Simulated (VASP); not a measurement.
Input of a VASP 6.6.1 run:

INCAR

```
SYSTEM = Mo4C
ALGO     = Normal         ! electronic algorithm
DIPOL    = 0.5 0.5 0.349
EDIFF    = 1E-6           ! SCF threshold, eV
ENCUT    = 520            ! plane-wave cutoff, eV
GGA      = PS             ! functional
IDIPOL   = 3            
ISIF     = 2              ! what is computed and relaxed
ISMEAR   = 0              ! smearing method
LASPH    = .TRUE.         ! aspherical terms in the spheres
LCHARG   = .TRUE.         ! write CHGCAR
LDIPOL   = .TRUE.       
LELF     = .TRUE.         ! ELF
LREAL    = .FALSE.        ! projectors in reciprocal space
LVACPOTAV= .TRUE.       
LVHAR    = .TRUE.       
LWAVE    = .FALSE.        ! write WAVECAR
NBANDS   = 38             ! bands
NELM     = 80             ! most SCF steps
PREC     = Accurate       ! precision mode
SIGMA    = 0.1            ! smearing width, eV
```

Contents of KPOINTS:

```
k-points
0
G
  9 9 1
  0 0 0
```

File POSCAR:

```
Mo4C
1.0
    3.1294301618      0.0000000000      0.0000000000
    0.0000000000      3.1294301618      0.0000000000
    0.0000000000      0.0000000000     20.0433475010
Mo C
4 1
Direct
    0.5000000000      0.5000000000      0.1995674625
    0.0000000000      0.0000000000      0.2776340170
    0.5000000000      0.5000000000      0.3579998479
    0.0000000000      0.0000000000      0.4262435454
    0.0000000000      0.5000000000      0.4827832449
```

Potentials or basis: VASP PAW PBE potentials, release 64 (Mo_sv, C).

Command:

```bash
$ cat potpaw_PBE.64/Mo_sv/POTCAR potpaw_PBE.64/C/POTCAR > POTCAR
$ mpirun -np 1 vasp_std > vasp.out
```

(1) Predict the band gap on the k mesh.

(2) What does it give for the largest force?

Results:

(1) zero (bands 30 and 31 overlap by 1.52 eV).

(2) 1.965 eV/Å.

Caveat: the PAW data sets were made with another functional, which shifts forces and pressure a little.

The PBEsol single point behind this (5 atoms in its input) needed 7 min (wall time) on one MPI rank of Intel Xeon Platinum 8175M (Skylake/Cascade Lake). The host was shared with other jobs, which can slow a run.
